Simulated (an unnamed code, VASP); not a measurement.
**Zr2N in VASP and in the unnamed code**

File INCAR:

```
SYSTEM = Zr2N
PREC = Accurate ; ENCUT = 600
EDIFF = 1E-6 ; ISMEAR = 0
SIGMA = 0.1 ; LREAL = .False.
LASPH = .True. ; NELM = 120
ALGO = Normal ; ISIF = 2
LWAVE = .False. ; LCHARG = .False.
GGA = PE ; NBANDS = 22
GGA_COMPAT = .False.
```

Contents of KPOINTS:

```
Automatic mesh
0
Gamma
  6 6 4
  0 0 0
```

File POSCAR:

```
Zr2N
1.0
    3.2673017000      0.0000000000      0.0000000000
    0.0000000000      3.2673017000      0.0000000000
    0.0000000000      0.0000000000      4.5042576000
Zr N
2 1
Direct
    0.5000000000      0.5000000000      0.0000000000
    0.0000000000      0.0000000000      0.5000000000
    0.5000000000      0.5000000000      0.5000000000
```

Input for the unnamed code:

```yaml
crystal:
  lattice:
    - [3.2673017, 0.0, 0.0]
    - [0.0, 3.2673017, 0.0]
    - [0.0, 0.0, 4.5042576]
  atoms:
    - { symbol: Zr, position: [0.5, 0.5, 0.0] }
    - { symbol: Zr, position: [0.0, 0.0, 0.5] }
    - { symbol: "N", position: [0.5, 0.5, 0.5] }
basis:
  ecutwfc: 420
kpoints:
  mp_grid: { grid: [6, 6, 4] }
hamiltonian:
  xc: pbe
scf:
  occupations: { method: gaussian, width: 0.1 }
  lower_state_search: "off"
output:
  forces: true
  stress: true
  eigenvalues: true
```

Alike in both runs: task single point; functional PBE; k mesh 6 × 6 × 4; occupations gaussian, width 0.1 eV; no spin polarisation.

|  | VASP | unnamed code |
| --- | --- | --- |
| version | VASP 6.6.1 | unnamed code |
| potentials or method | VASP PAW PBE potentials, release 64 (Zr_sv, N), cutoff 600 eV | scalar-relativistic, plane waves, PAW |
| valence electrons in the cell | 29 | 29 |

|  | VASP | unnamed code | unnamed code less VASP |
| --- | --- | --- | --- |
| gap on the k mesh at the Fermi level (eV) | none | none | - |
| pressure (GPa) | 0.2 | 0.1 | -0.11 |
| traceless stress, the component that is largest in VASP (GPa) | -1.46 | -1.48 | -0.016 |

A gap of «none» marks a metal or a gap that the smearing closes.

How long it took:

|  | VASP | unnamed code |
| --- | --- | --- |
| wall time | not given | 1.2 s |
| run on | 1 core | 1 thread |
| processor | Intel Xeon 8259CL | Arm Neoverse V2 |
| launch command | `mpirun -np 1 vasp_std > vasp.out` | `dft run input.yaml --threads 1 --pin off --max-ram 3072MiB --backend cpu --events-out ev --progress --plain --runs-dir out` |

Each time is that of a single run on a host shared with other jobs, which can slow it. A run may also have computed things that aren't shown. The unnamed code was a development build.
